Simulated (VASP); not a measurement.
# Na (Im-3m) in VASP: a series of runs, part 2 of 2

VASP 6.6.1. The steps go on from the part before.

## 3. Relaxation of cell and atoms, LDA, target pressure 4 GPa, at which the enthalpy is minimised

This run uses another cell than the first one, of 33.42 Å³/atom.

Input file INCAR:

```
ALGO = Normal
EDIFF = 1E-7
EDIFFG = -0.002
ENCUT = 500
GGA_COMPAT = F
IBRION = 2
ISIF = 3
ISMEAR = -1
LASPH = T
LCHARG = F
LREAL = F
LWAVE = F
NELM = 120
NELMIN = 4
NSW = 100
PREC = Accurate
PSTRESS = 40.0
SIGMA = 0.1
```

Input file KPOINTS:

```
k-points
0
Gamma
  18 18 18
```

Input file POSCAR:

```
Na
1.0
   -2.0292028861      2.0292028861      2.0292028861
    2.0292028861     -2.0292028861      2.0292028861
    2.0292028861      2.0292028861     -2.0292028861
Na
1
Direct
    0.0000000000      0.0000000000      0.0000000000
```

Potentials or basis: VASP PAW LDA potentials, release 64 (Na_pv).

Launch:

```
$ cat potpaw_LDA.64/Na_pv/POTCAR > POTCAR
$ mpirun -np 1 vasp_std > vasp.out
```

OUTCAR:

```text
EDIFF = 1E-7
   EDIFFG = -0.002
   ENCUT = 500
   IBRION = 2
   ISIF = 3
   ISMEAR = -1
   LASPH = T
   LREAL = F
   NELM = 120
   NELMIN = 4
   NSW = 100
   PREC = Accurate
   PSTRESS = 40.0

 ion  position               nearest neighbor table
   1  0.000  0.000  0.000-

  LATTYP: Found a body centered cubic cell.
 ALAT       =     4.0584057722

  Lattice vectors:

 A1 = (  -2.0292028861,   2.0292028861,   2.0292028861)
 A2 = (   2.0292028861,  -2.0292028861,   2.0292028861)
 A3 = (   2.0292028861,   2.0292028861,  -2.0292028861)

Analysis of symmetry for initial positions (statically):
=====================================================================
 Subroutine PRICEL returns:
 Original cell was already a primitive cell.

 Routine SETGRP: Setting up the symmetry group for a
 body centered cubic supercell.

 Subroutine GETGRP returns: Found 48 space group operations
 (whereof 48 operations were pure point group operations)
 out of a pool of 48 trial point group operations.

The static configuration has the point symmetry O_h .

Analysis of symmetry for dynamics (positions and initial velocities):
=====================================================================
 Subroutine PRICEL returns:
 Original cell was already a primitive cell.

 Routine SETGRP: Setting up the symmetry group for a
 body centered cubic supercell.

 Subroutine GETGRP returns: Found 48 space group operations
 (whereof 48 operations were pure point group operations)
 out of a pool of 48 trial point group operations.

The dynamic configuration has the point symmetry O_h .

 Subroutine INISYM returns: Found 48 space group operations
 (whereof 48 operations are pure point group operations),
 and found     1 'primitive' translations

----------------------------------------------------------------------------------------

                                     Primitive cell
[... 126 lines left out ...]
   NGX = 13   NGY = 13   NGZ = 13

--------------------------------------- Ionic step        1  -------------------------------------------

 number of electron       7.0000010 magnetization

 Free energy of the ion-electron system (eV)
  ---------------------------------------------------
  ext. energy  EPLUGINS =         0.00000000
  ---------------------------------------------------
  free energy    TOTEN  =        -1.46176078 eV

  energy without entropy =       -1.44737068  energy(sigma->0) =       -1.45456573

------------------------ aborting loop because EDIFF is reached ----------------------------------------

  FORCE on cell =-STRESS in cart. coord.  units (eV):
  Direction    XX          YY          ZZ          XY          YZ          ZX
  --------------------------------------------------------------------------------------
  -------------------------------------------------------------------------------------
  Total       -0.0118582     -0.0118582     -0.0118582     -0.0000000      0.0000000      0.0000000
  in kB       -0.5684486     -0.5684486     -0.5684486     -0.0000000      0.0000000      0.0000000
  external PRESSURE =     -40.5684486 kB  Pullay stress =      40.0000000 kB
[... 94 lines left out ...]
  energy  without entropy=       -1.3893161086  energy(sigma->0) =       -1.39558019

  enthalpy is  TOTEN    =        -0.7441937132 eV   P V=        0.6576505661

[... ionic steps 4 to 16 ...]

--------------------------------------- Ionic step       17  -------------------------------------------

 number of electron       7.0000001 magnetization

------------------------ aborting loop because EDIFF is reached ----------------------------------------
[... 69 lines left out ...]
--------------------------------------- Ionic step       19  -------------------------------------------

 number of electron       7.0000002 magnetization

 Free energy of the ion-electron system (eV)
  ---------------------------------------------------
  ext. energy  EPLUGINS =         0.00000000
  ---------------------------------------------------
  free energy    TOTEN  =        -1.38387022 eV

  energy without entropy =       -1.37155753  energy(sigma->0) =       -1.37771387

 E-fermi :   1.4507     XC(G=0):  -7.8695

 val. band max:        1.3742207580   @ k =  -0.3333   0.3333   0.2778
 cond. band min:       1.4967913252   @ k =   0.3333   0.1667   0.0000
 fundamental gap:      0.1225705672
 Fermi energy:         1.4506740398

 k-point     1 :       0.0000    0.0000    0.0000
  band No.  band energies     occupation
      1     -23.3070      2.00000
      2     -23.3070      2.00000
      3     -23.3070      2.00000
      4      -2.7215      2.00000
      5      15.6383      0.00000
      6      15.6383      0.00000
      7      15.6383      0.00000
[... 221 lines left out ...]
 k-point    24 :       0.3889    0.1111    0.0000
  band No.  band energies     occupation
      1     -23.4270      2.00000
      2     -23.3503      2.00000
      3     -23.3130      2.00000
      4       1.7411      0.10387
      5       4.1114      0.00000
      6       9.5390      0.00000
      7      12.5648      0.00000

 [... further k-points ...]
[... 5 lines left out ...]
  --------------------------------------------------------------------------------------
  -------------------------------------------------------------------------------------
  Total        0.6365080      0.6365080      0.6365080      0.0000000      0.0000000      0.0000000
  in kB       39.9098135     39.9098135     39.9098135      0.0000000      0.0000000      0.0000000
  external PRESSURE =      -0.0901865 kB  Pullay stress =      40.0000000 kB
[... 20 lines left out ...]
  energy  without entropy=       -1.3715575312  energy(sigma->0) =       -1.37771387

  enthalpy is  TOTEN    =        -0.7459238174 eV   P V=        0.6379464012

 reached required accuracy - stopping structural energy minimisation
```

Run time: 5.4 min. Hardware: 1 thread of Intel Xeon (Emerald Rapids), shared host; peak memory 0.16 GiB.

What came out:

- Free energy: -1.3839 eV
- Relaxed volume: 25.55 Å³/atom
- Relaxed cell: a = 3.214 Å, b = 3.214 Å, c = 3.214 Å, α = 109.47°, β = 109.47°, γ = 109.47°
- Space group after relaxing (to 0.1 Å): Im-3m (No. 229)
- Energy change on relaxing (the run minimises the enthalpy): +77.9 meV/atom
- Ionic steps: 19
- Pressure after relaxing: 4.0 GPa
- Band gap on the k mesh: zero (an odd number of electrons rules out a gap without spin polarisation)

The path:
```csv
step,energy change (eV),largest force (eV/Å),pressure (GPa),volume (Å³)
1,0.0000,0.0000,-0.06,33.42
2,0.0149,0.0000,1.40,29.49
3,0.0599,0.0000,3.33,26.34
4,0.0806,0.0000,4.06,25.44
5,0.0770,0.0000,3.95,25.59
6,0.0770,0.0000,3.95,25.59
7,0.0770,0.0000,3.95,25.59
8,0.0770,0.0000,3.95,25.59
9,0.0770,0.0000,3.95,25.59
10,0.0770,0.0000,3.95,25.59
11,0.0770,0.0000,3.95,25.59
12,0.0770,0.0000,3.95,25.59
13,0.0770,0.0000,3.95,25.59
14,0.0771,0.0000,3.95,25.59
15,0.0771,0.0000,3.95,25.59
16,0.0771,0.0000,3.96,25.58
17,0.0772,0.0000,3.96,25.58
18,0.0775,0.0000,3.98,25.57
19,0.0779,0.0000,3.99,25.55
```

Final structure:
```xyz
1
Lattice="-1.8555 1.8555 1.8555 1.8555 -1.8555 1.8555 1.8555 1.8555 -1.8555" Properties=species:S:1:pos:R:3 pbc="T T T"
Na    1.8555    1.8555   -1.8555
```

Caveat: the cell is relaxed towards a set pressure, so the run minimises the enthalpy, not the energy; the volume moved by over 15 % at a fixed basis, so the end points are rough.

## 4. Relaxation of cell and atoms, LDA, target pressure 7 GPa, at which the enthalpy is minimised

This run uses another cell than the first one, of 33.42 Å³/atom.

Input file INCAR:

```
PREC = Accurate
ENCUT = 500
EDIFF = 1E-7
ISMEAR = -1
SIGMA = 0.1
LREAL = False
LASPH = True
NELM = 120
ALGO = Normal
ISIF = 3
LWAVE = False
LCHARG = False
GGA = CA
IBRION = 2
NSW = 100
EDIFFG = -0.002
PSTRESS = 70.0
GGA_COMPAT = False
NELMIN = 4
```

Input file KPOINTS:

```
Automatic mesh
0
Gamma
  18 18 18
```

POSCAR is that of step 3.

Launch:

```
$ cat potpaw_LDA.64/Na_pv/POTCAR > POTCAR
$ mpirun -np 1 vasp_std > vasp.out
```

Wall time 4 min (1 thread of Intel Xeon 8481C, shared host); peak memory 0.16 GiB.

Results (log left out):

```yaml
Free_energy: -1.2930 eV
Relaxed_volume: 22.84 Å³/atom
Relaxed_cell: a = 3.096 Å, b = 3.096 Å, c = 3.096 Å, α = 109.47°, β = 109.47°, γ = 109.47°
Space_group_after_relaxing_to_0.1_Å: Im-3m (No. 229)
Energy_change_on_relaxing_the_run_minimises_the_enthalpy: +168.8 meV/atom
Ionic_steps: 22
Pressure_after_relaxing: 7.0 GPa
Band_gap_on_the_k_mesh: zero (an odd number of electrons rules out a gap without spin polarisation)
```

The path:
| step | energy change (eV) | largest force (eV/Å) | pressure (GPa) | volume (Å³) |
| --- | --- | --- | --- | --- |
| 1 | 0.0000 | 0.0000 | -0.06 | 33.42 |
| 2 | 0.0510 | 0.0000 | 2.99 | 26.80 |
| 3 | 0.1376 | 0.0000 | 5.99 | 23.61 |
| 4 | 0.1727 | 0.0000 | 7.10 | 22.75 |
| 5 | 0.1645 | 0.0000 | 6.87 | 22.94 |
| 6 | 0.1645 | 0.0000 | 6.86 | 22.94 |
| 7 | 0.1647 | 0.0000 | 6.87 | 22.94 |
| 8 | 0.1647 | 0.0000 | 6.87 | 22.94 |
| 9 | 0.1647 | 0.0000 | 6.87 | 22.94 |
| 10 | 0.1647 | 0.0000 | 6.87 | 22.94 |
| 11 | 0.1647 | 0.0000 | 6.87 | 22.94 |
| 12 | 0.1647 | 0.0000 | 6.87 | 22.94 |
| 13 | 0.1647 | 0.0000 | 6.87 | 22.94 |
| 14 | 0.1648 | 0.0000 | 6.87 | 22.93 |
| 15 | 0.1650 | 0.0000 | 6.88 | 22.93 |
| 16 | 0.1653 | 0.0000 | 6.90 | 22.92 |
| 17 | 0.1660 | 0.0000 | 6.92 | 22.91 |
| 18 | 0.1674 | 0.0000 | 6.98 | 22.87 |
| 19 | 0.1680 | 0.0000 | 6.98 | 22.86 |
| 20 | 0.1691 | 0.0000 | 7.03 | 22.84 |
| 21 | 0.1684 | 0.0000 | 6.97 | 22.85 |
| 22 | 0.1688 | 0.0000 | 7.01 | 22.84 |

Final structure:
```
CELL_PARAMETERS angstrom
-1.78745 1.78745 1.78745
1.78745 -1.78745 1.78745
1.78745 1.78745 -1.78745
ATOMIC_POSITIONS crystal
Na 0.00000 0.00000 0.00000
```

Levels at points of the mesh, in eV from the Fermi level:
```
           k point  band 1  band 2  band 3  band 4  band 5  band 6  band 7
(0.00, 0.00, 0.00)  -24.76  -24.76  -24.76   -4.48   15.03   15.03   15.03
(0.50, 0.00, 0.00)  -24.94  -24.82  -24.76    0.94    1.71   10.29   12.46
(0.50, 0.50, 0.50)  -24.88  -24.88  -24.88    5.29    5.29    6.80    6.80
```

Caveat: the cell is relaxed towards a set pressure, so the run minimises the enthalpy, not the energy; the volume moved by over 15 % at a fixed basis, so the end points are rough.

## 5. Overview

```csv
task,cell,gap on the mesh (eV),pressure (GPa)
single point,"a = 3.404 Å, angles 109.5°, 1 atom",none,0.9
relaxation of cell and atoms,"relaxed to 4 GPa from a = 3.515 Å, angles 109.5°, 1 atom",none,4.0
relaxation of cell and atoms,"relaxed to 7 GPa from a = 3.515 Å, angles 109.5°, 1 atom",none,7.0
```

Alike in all rows: level LDA; potentials or basis VASP PAW LDA potentials, release 64 (Na_pv); no spin polarisation; k mesh 18 × 18 × 18; cutoff (eV) 500; smearing fermi-dirac 0.1 eV.

Caveats: the cell is relaxed towards a set pressure, so the run minimises the enthalpy, not the energy (at least some runs); the volume moved by over 15 % at a fixed basis, so the end points are rough (at least some runs).

Total energies depend on the potentials used, so only differences within one code and one set of settings carry meaning.

The gap in the log of VASP goes by the Fermi energy; the results here count the filled bands.